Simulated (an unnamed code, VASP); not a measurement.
One calculation of NiN2, two programs

```
Ni N
1.0
     3.75212    0.00000    0.00000
     0.00000    4.63180    0.00000
     0.00000    0.00000    2.86578
Ni N
2 4
Cartesian
  1.8761 2.3159 1.4329
  0.0000 0.0000 0.0000
  1.3787 4.2402 1.4329
  3.2548 2.7075 0.0000
  2.3734 0.3916 1.4329
  0.4973 1.9243 0.0000
```

Alike in both runs: functional PBE; k mesh 4 × 4 × 6; occupations gaussian, width 0.1 eV; no spin polarisation.

The unnamed code relaxed the structure, and its values are those at the end. VASP's run is a single point on that final structure, the one shown.

|  | VASP | unnamed code |
| --- | --- | --- |
| version | VASP 6.6.1 | unnamed code |
| potentials or method | VASP PAW PBE potentials, release 64 (Ni_sv_GW, N_h) | scalar-relativistic, plane waves, PAW |
| plane-wave cutoff (eV) | 1330 | 420 |
| valence electrons in the cell | 56 | 56 |

|  | VASP | unnamed code | unnamed code less VASP |
| --- | --- | --- | --- |
| gap on the k mesh at the Fermi level (eV) | none | none | - |
| pressure (GPa) | 0.1 | 0.0 | -0.09 |
| rms of the force components (eV/Å) | 0.005 | 0.005 | +0.0003 |

A gap of «none» marks a metal or a gap that the smearing closes.

The k mesh is coarse, so the values compare programs but aren't converged.

Cost of the runs:

|  | unnamed code | VASP |
| --- | --- | --- |
| wall time | 72 s | not given |
| run on | 1 thread | 1 core |
| processor | Arm Neoverse V1 | AMD EPYC 7R13 (Zen 3) |
| launch command | `dft run input.yaml --threads 1 --pin off --max-ram 2560MiB --backend cpu --events-out ev --progress --plain --runs-dir out` | `mpirun -np 1 vasp_std > vasp.out` |

Each time is that of a single run on a host shared with other jobs, which can slow it. The unnamed code's time covers its whole relaxation, of 14 steps. The unnamed code was a development build.
